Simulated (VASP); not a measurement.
# SnO2 in VASP: a series of runs

Runs on SnO2. Level: PBE. Tasks: single point.

Program: VASP 6.6.1. These are calculated values, not measurements. Logs are shortened: lines on timing, memory, paths and dates and some standing lists are left out, and cuts for length are marked.

## (1) The cell of the first run

The typed cell holds 6 atoms: a = 4.802 Å, b = 4.802 Å, c = 3.272 Å, α = 90.00°, β = 90.00°, γ = 90.00°.

## (2) Single point, PBE

Input file INCAR:

```
SYSTEM = SnO2
ALGO = Normal
EDIFF = 1E-6
ENCUT = 520
GGA = PE
ISIF = 2
ISMEAR = 0
LASPH = .True.
LCHARG = .False.
LREAL = .False.
LWAVE = .False.
NBANDS = 35
NELM = 60
PREC = Accurate
SIGMA = 0.05
```

Input file KPOINTS:

```
k-points
0
Gamma
  6 6 8
  0 0 0
```

Input file POSCAR:

```
SnO2
1.0
    4.8023404495      0.0000000000      0.0000000000
    0.0000000000      4.8023540414      0.0000000000
    0.0000000000      0.0000000000      3.2723147823
Sn O
2 4
Direct
    0.5000000000      0.5000000000      0.5000000000
    0.0000000000      0.0000000000      0.0000000000
    0.2992491604      0.2993070528      0.0000000000
    0.7992491604      0.2006929472      0.5000000000
    0.2007508396      0.7993070528      0.5000000000
    0.7007508396      0.7006929472      0.0000000000
```

Potentials or basis: VASP PAW PBE potentials, release 64 (Sn_d, O).

Started as:

```sh
$ cat potpaw_PBE.64/Sn_d/POTCAR potpaw_PBE.64/O/POTCAR > POTCAR
$ mpirun -np 1 vasp_std > vasp.out
```

OUTCAR:

```text
SYSTEM = SnO2
   EDIFF = 1E-6
   ENCUT = 520
   GGA = PE
   ISIF = 2
   ISMEAR = 0
   LASPH = .True.
   LREAL = .False.
   NELM = 60
   PREC = Accurate

 ion  position               nearest neighbor table
   1  0.500  0.500  0.500-   4 2.03   5 2.03   3 2.13   6 2.13   3 2.13   6 2.13
   2  0.000  0.000  0.000-   3 2.03   6 2.03   5 2.13   4 2.13   4 2.13   5 2.13
   3  0.299  0.299  0.000-   2 2.03   1 2.13   1 2.13
   4  0.799  0.201  0.500-   1 2.03   2 2.13   2 2.13
   5  0.201  0.799  0.500-   1 2.03   2 2.13   2 2.13
   6  0.701  0.701  0.000-   2 2.03   1 2.13   1 2.13

  LATTYP: Found a simple tetragonal cell.
 ALAT       =     4.8023404495
 C/A-ratio  =     0.6814000000

  Lattice vectors:

 A1 = (   4.8023404495,   0.0000000000,   0.0000000000)
 A2 = (   0.0000000000,   4.8023540414,   0.0000000000)
 A3 = (   0.0000000000,   0.0000000000,   3.2723147823)

Analysis of symmetry for initial positions (statically):
=====================================================================
 Subroutine PRICEL returns:
 Original cell was already a primitive cell.

 Routine SETGRP: Setting up the symmetry group for a
 simple tetragonal supercell.

 Subroutine GETGRP returns: Found  8 space group operations
 (whereof  4 operations were pure point group operations)
 out of a pool of 16 trial point group operations.

The static configuration has the point symmetry C_2h.
 The point group associated with its full space group is D_2h.

Analysis of symmetry for dynamics (positions and initial velocities):
=====================================================================
 Subroutine PRICEL returns:
 Original cell was already a primitive cell.

 Routine SETGRP: Setting up the symmetry group for a
 simple tetragonal supercell.

 Subroutine GETGRP returns: Found  8 space group operations
 (whereof  4 operations were pure point group operations)
 out of a pool of 16 trial point group operations.

The dynamic configuration has the point symmetry C_2h.
 The point group associated with its full space group is D_2h.

 Subroutine INISYM returns: Found  8 space group operations
 (whereof  4 operations are pure point group operations),
 and found     1 'primitive' translations

----------------------------------------------------------------------------------------

                                     Primitive cell

  volume of cell :      75.4679

  direct lattice vectors                    reciprocal lattice vectors
     4.802340449  0.000000000  0.000000000     0.208231801  0.000000000  0.000000000
     0.000000000  4.802354041  0.000000000     0.000000000  0.208231211  0.000000000
     0.000000000  0.000000000  3.272314782     0.000000000  0.000000000  0.305594072

  length of vectors
     4.802340449  4.802354041  3.272314782     0.208231801  0.208231211  0.305594072

  position of ions in fractional coordinates (direct lattice)
     0.500000000  0.500000000  0.500000000
     0.000000000  0.000000000  0.000000000
     0.299249160  0.299307053  0.000000000
     0.799249160  0.200692947  0.500000000
     0.200750840  0.799307053  0.500000000
     0.700750840  0.700692947  0.000000000

  ion indices of the primitive-cell ions
   primitive index   ion index
                 1           1
                 2           2
                 3           3
                 4           4
                 5           5
                 6           6

----------------------------------------------------------------------------------------

 KPOINTS: k-points

Automatic generation of k-mesh.
 Grid dimensions read from file:
 generate k-points for:    6    6    8

 Generating k-lattice:

  Cartesian coordinates                     Fractional coordinates (reciprocal lattice)
     0.034705300  0.000000000  0.000000000     0.166666667  0.000000000  0.000000000
     0.000000000  0.034705202  0.000000000     0.000000000  0.166666667  0.000000000
     0.000000000  0.000000000  0.038199259     0.000000000  0.000000000  0.125000000

  Length of vectors
     0.034705300  0.034705202  0.038199259

  Shift w.r.t. Gamma in fractional coordinates (k-lattice)
     0.000000000  0.000000000  0.000000000

 Subroutine IBZKPT returns following result:
 ===========================================

 Found     80 irreducible k-points:

 Following reciprocal coordinates:
            Coordinates               Weight
  0.000000  0.000000  0.000000      1.000000
  0.166667  0.000000  0.000000      2.000000
  0.000000  0.166667  0.000000      2.000000
  0.333333  0.000000  0.000000      2.000000
  0.000000  0.333333  0.000000      2.000000
  0.500000  0.000000  0.000000      1.000000
[... 16 lines left out ...]
  0.000000  0.500000  0.125000      2.000000
  0.166667  0.166667  0.125000      8.000000
 [... further k-points ...]
   k-points           NKPTS =     80   k-points in BZ     NKDIM =     80   number of bands    NBANDS=     35
   number of dos      NEDOS =    301   number of ions     NIONS =      6
   total plane-waves  NPLWV =  31104
   dimension x,y,z NGX =    36 NGY =   36 NGZ =   24
   dimension x,y,z NGXF=    72 NGYF=   72 NGZF=   48
   ions per type =               2   4
   NGX,Y,Z   is equivalent  to a cutoff of  12.46, 12.46, 12.19 a.u.
   NGXF,Y,Z  is equivalent  to a cutoff of  24.92, 24.92, 24.39 a.u.
 SYSTEM =  SnO2
   PREC   = accura    normal or accurate (medium, high low for compatibility)
   ISTART =      0    job   : 0-new  1-cont  2-samecut
   ICHARG =      2    charge: 1-file 2-atom 10-const
   ISPIN  =      1    spin polarized calculation?
   LNONCOLLINEAR =      F non collinear calculations
   LSORBIT =      F    spin-orbit coupling
   LASPH  =      T    aspherical Exc in radial PAW
   ENCUT  =  520.0 eV  38.22 Ry    6.18 a.u.   8.93  8.93  6.08*2*pi/ulx,y,z
   NELM   =     60;   NELMIN=  2; NELMDL= -5     # of ELM steps
   EDIFF  = 0.1E-05   stopping-criterion for ELM
   LREAL  =      F    real-space projection
   EDIFFG = 0.1E-04   stopping-criterion for IOM
   NSW    =      0    number of steps for IOM
   IBRION =     -1    ionic relax: 0-MD 1-quasi-New 2-CG
   NFREE  =      0    steps in history (QN), initial steepest desc. (CG)
   ISIF   =      2    stress and relaxation
   ISYM   =      2    0-nonsym 1-usesym 2-fastsym
   POTIM  = 0.5000    time-step for ionic-motion
   TEBEG  =    0.0;   TEEND  =   0.0 temperature during run
   PSTRESS=    0.0 pullay stress
   NELECT =      52.0000    total number of electrons
   NUPDOWN=      -1.0000    fix difference up-down
   EMIN   =  10.00;   EMAX   =-10.00  energy-range for DOS
   EFERMI =   0.00;   METHOD = LEGACY
   ISMEAR =     0;   SIGMA  =   0.05  broadening in eV -4-tet -1-fermi 0-gaus
   EFERMI_NEDOS =   21; number of points for ismear=-14 and -15
   IALGO  =     38    algorithm
   IMIX   =      4    mixing-type and parameters
     AMIX     =   0.40;   BMIX     =  1.00
     AMIX_MAG =   1.60;   BMIX_MAG =  1.00
  volume/ion in A,a.u.               =      12.58        84.88
  Fermi-wavevector in a.u.,A,eV,Ry     =   1.445956  2.732461 28.446926  2.090790
  Thomas-Fermi vector in A             =   2.564080
   LORBIT       =      0    0 simple, 1 ext, 2 COOP (PROOUT), +10 PAW based schemes
   GGA     = PE    functional components
   LHFCALC =     F    Hartree Fock is set to
   AEXX    =    0.0000 exact exchange contribution
   IVDW    =     0    specifies the selected vdW correction
   LEPSILON=     F    determine dielectric tensor
   LRPA    =     F    only Hartree local field effects (RPA)
 non-spin polarized calculation
 Gauss-broadening in eV      SIGMA  =   0.05
  energy-cutoff  :      520.00
  volume of cell :       75.47
 maximum number of plane-waves:      2064
   NGX = 17   NGY = 17   NGZ = 13

 number of electron      52.0000028 magnetization

 Free energy of the ion-electron system (eV)
  ---------------------------------------------------
  ext. energy  EPLUGINS =         0.00000000
  ---------------------------------------------------
  free energy    TOTEN  =       -37.20291846 eV

  energy without entropy =      -37.20291846  energy(sigma->0) =      -37.20291846

 E-fermi :   5.8021     XC(G=0): -10.9921

 val. band max:        5.5565919697   @ k =   0.0000   0.0000   0.0000
 cond. band min:       6.0261878383   @ k =   0.0000   0.0000   0.0000
 fundamental gap:      0.4695958686
 Fermi energy:         5.8021338591

 k-point     1 :       0.0000    0.0000    0.0000
  band No.  band energies     occupation
      1     -15.5435      2.00000
      2     -14.8139      2.00000
      3     -14.6936      2.00000
      4     -14.6556      2.00000
      5     -14.6478      2.00000
      6     -14.6478      2.00000
[... 27 lines left out ...]
     34      17.4675      0.00000
     35      17.4685      0.00000

 k-point     2 :       0.1667    0.0000    0.0000
  band No.  band energies     occupation
      1     -15.5048      2.00000
      2     -14.8682      2.00000
      3     -14.6929      2.00000
      4     -14.6696      2.00000
      5     -14.6461      2.00000
      6     -14.6460      2.00000
[... 27 lines left out ...]
     34      17.4538      0.00000
     35      17.4904      0.00000

 k-point     3 :       0.0000    0.1667    0.0000
  band No.  band energies     occupation
      1     -15.5048      2.00000
      2     -14.8682      2.00000
      3     -14.6929      2.00000
      4     -14.6696      2.00000
      5     -14.6461      2.00000
      6     -14.6460      2.00000
[... 27 lines left out ...]
     34      17.4538      0.00000
     35      17.4896      0.00000
[... 723 lines left out ...]
 k-point    23 :       0.0000    0.5000    0.1250
  band No.  band energies     occupation
      1     -15.2164      2.00000
      2     -15.2164      2.00000
      3     -14.7275      2.00000
      4     -14.7275      2.00000
      5     -14.6348      2.00000
      6     -14.6348      2.00000
[... 27 lines left out ...]
     34      17.2531      0.00000
     35      17.9051      0.00000

 k-point    24 :       0.1667    0.1667    0.1250
  band No.  band energies     occupation
      1     -15.4304      2.00000
      2     -14.9428      2.00000
      3     -14.7462      2.00000
      4     -14.7153      2.00000
      5     -14.6666      2.00000
      6     -14.6262      2.00000
[... 27 lines left out ...]
     34      17.3011      0.00000
     35      17.4492      0.00000

 [... further k-points ...]

------------------------ aborting loop because EDIFF is reached ----------------------------------------

  FORCE on cell =-STRESS in cart. coord.  units (eV):
  Direction    XX          YY          ZZ          XY          YZ          ZX
  --------------------------------------------------------------------------------------
  -------------------------------------------------------------------------------------
  Total        0.4288226      0.4312050     -1.5563871      0.0000000      0.0000000      0.0000000
  in kB        9.1038711      9.1544487    -33.0419760      0.0000000      0.0000000      0.0000000
  external PRESSURE =      -4.9278854 kB  Pullay stress =       0.0000000 kB

 VOLUME and BASIS-vectors are now :
 -----------------------------------------------------------------------------
  energy-cutoff  :      520.00
  volume of cell :       75.47
      direct lattice vectors                 reciprocal lattice vectors
     4.802340449  0.000000000  0.000000000     0.208231801  0.000000000  0.000000000
     0.000000000  4.802354041  0.000000000     0.000000000  0.208231211  0.000000000
     0.000000000  0.000000000  3.272314782     0.000000000  0.000000000  0.305594072

 POSITION                                       TOTAL-FORCE (eV/Angst)
 -----------------------------------------------------------------------------------
      2.40117      2.40118      1.63616         0.000000      0.000000      0.000000
      0.00000      0.00000      0.00000         0.000000      0.000000      0.000000
      1.43710      1.43738      0.00000         0.707118      0.706897      0.000000
      3.83827      0.96380      1.63616         0.707118     -0.706897      0.000000
      0.96407      3.83856      1.63616        -0.707118      0.706897     -0.000000
      3.36524      3.36498      0.00000        -0.707118     -0.706897     -0.000000
 -----------------------------------------------------------------------------------
    total drift:                                0.000000      0.000000      0.000000

  FREE ENERGIE OF THE ION-ELECTRON SYSTEM (eV)
  ---------------------------------------------------
  free  energy   TOTEN  =       -37.2029184592 eV

  energy  without entropy=      -37.2029184592  energy(sigma->0) =      -37.20291846
```

Run time: 3.4 min. Hardware: 1 thread of Oxide Virtual Turin-like, shared host; peak memory 0.26 GiB.

What came out:

| Quantity | Value |
| --- | --- |
| Free energy | -37.2029 eV |
| Pressure | -0.5 GPa |
| Largest force | 1.000 eV/Å |
| Band gap on the k mesh | 0.47 eV |

Forces in eV/Å, atoms in the order of the input:
```
Sn   0.000  0.000  0.000
Sn   0.000  0.000  0.000
O    0.707  0.707  0.000
O    0.707 -0.707  0.000
O   -0.707  0.707  0.000
O   -0.707 -0.707  0.000
```

Levels at points of the mesh, in eV from the valence-band top:
| k point | band 24 | band 25 | band 26 | band 27 | band 28 | band 29 |
| --- | --- | --- | --- | --- | --- | --- |
| (0.00, 0.00, 0.00) | -0.75 | -0.75 | 0.00 | 0.47 | 5.81 | 5.87 |
| (0.50, 0.00, 0.00) | -1.25 | -0.57 | -0.57 | 3.86 | 3.86 | 6.79 |
| (0.00, 0.50, 0.00) | -1.25 | -0.57 | -0.57 | 3.86 | 3.86 | 6.79 |
| (0.50, 0.50, 0.00) | -1.40 | -0.85 | -0.85 | 4.37 | 4.37 | 7.14 |
| (0.00, 0.00, 0.50) | -1.57 | -1.16 | -1.16 | 5.40 | 5.40 | 9.20 |
| (0.50, 0.00, 0.50) | -1.02 | -0.74 | -0.74 | 5.68 | 5.68 | 7.57 |
| (0.00, 0.50, 0.50) | -1.02 | -0.74 | -0.74 | 5.68 | 5.68 | 7.56 |
| (0.50, 0.50, 0.50) | -0.83 | -0.77 | -0.77 | 3.95 | 3.95 | 8.85 |

Caveat: semilocal functionals underestimate gaps, and a narrow one can read as zero; spin-orbit coupling is left out, which moves the levels of the heavy elements.

## (3) Single point, PBE

Input file INCAR:

```
PREC = Accurate
ENCUT = 520
EDIFF = 1E-7
ISMEAR = 0
SIGMA = 0.05
LREAL = F
LASPH = T
NELM = 100
ALGO = Normal
ISIF = 2
LWAVE = F
LCHARG = F
GGA = PE
NBANDS = 35
```

Input file KPOINTS:

```
regular mesh
0
Gamma
  6 6 8
```

Input file POSCAR:

```
SnO2
1.0
    4.7528685914      0.0000000000      0.0000000000
    0.0000000000      4.7528820433      0.0000000000
    0.0000000000      0.0000000000      3.3407913329
Sn O
2 4
Direct
    0.5000000000      0.5000000000      0.5000000000
    0.0000000000      0.0000000000      0.0000000000
    0.3431888489      0.3432467413      0.0000000000
    0.8431888489      0.1567532587      0.5000000000
    0.1568111511      0.8432467413      0.5000000000
    0.6568111511      0.6567532587      0.0000000000
```

Potentials or basis: VASP PAW PBE potentials, release 64 (Sn_d, O).

Started as:

```sh
$ cat potpaw_PBE.64/Sn_d/POTCAR potpaw_PBE.64/O/POTCAR > POTCAR
$ mpirun -np 1 vasp_std > vasp.out
```

Wall time 5 min (1 thread of Oxide Virtual Turin-like, shared host); peak memory 0.26 GiB.

It converged, with:

```
Free energy            : -34.3249 eV
Pressure               : 17.4 GPa
Largest force          : 6.717 eV/Å
Band gap on the k mesh : 0.53 eV (least direct gap 0.71 eV)
```

Forces in eV/Å, atoms in the order of the input:
```
Sn   0.000  0.000  0.000
Sn   0.000  0.000  0.000
O   -4.750 -4.749  0.000
O   -4.750  4.749  0.000
O    4.750 -4.749  0.000
O    4.750  4.749  0.000
```

Stress tensor (GPa, compression positive):
```
16.32  0.00  0.00
 0.00 16.30  0.00
 0.00  0.00 19.58
```

Levels at points of the mesh, in eV from the valence-band top:
| k point | band 23 | band 24 | band 25 | band 26 | band 27 | band 28 | band 29 | band 30 |
| --- | --- | --- | --- | --- | --- | --- | --- | --- |
| (0.00, 0.00, 0.00) | -1.30 | -0.37 | -0.37 | -0.18 | 0.53 | 3.63 | 5.97 | 5.97 |
| (0.50, 0.00, 0.00) | -1.25 | -1.25 | -0.87 | -0.87 | 3.38 | 3.38 | 5.86 | 5.86 |
| (0.00, 0.50, 0.00) | -1.25 | -1.25 | -0.87 | -0.87 | 3.38 | 3.38 | 5.86 | 5.86 |
| (0.50, 0.50, 0.00) | -0.81 | -0.81 | -0.67 | -0.67 | 2.77 | 2.77 | 6.26 | 6.26 |
| (0.00, 0.00, 0.50) | -1.48 | -1.48 | -1.17 | -1.17 | 6.34 | 6.34 | 8.27 | 8.27 |
| (0.50, 0.00, 0.50) | -1.08 | -1.08 | 0.00 | 0.00 | 6.68 | 6.68 | 6.75 | 6.75 |
| (0.00, 0.50, 0.50) | -1.08 | -1.08 | 0.00 | 0.00 | 6.68 | 6.68 | 6.75 | 6.75 |
| (0.50, 0.50, 0.50) | -1.23 | -1.23 | -0.83 | -0.83 | 6.06 | 6.06 | 7.14 | 7.14 |

Caveat: the cell stands under pressure; semilocal functionals underestimate gaps, and a narrow one can read as zero; spin-orbit coupling is left out, which moves the levels of the heavy elements; forces of over 1 eV/Å act on the atoms, so gaps and moduli don't describe the material at rest.

[end of part 1 of 2]
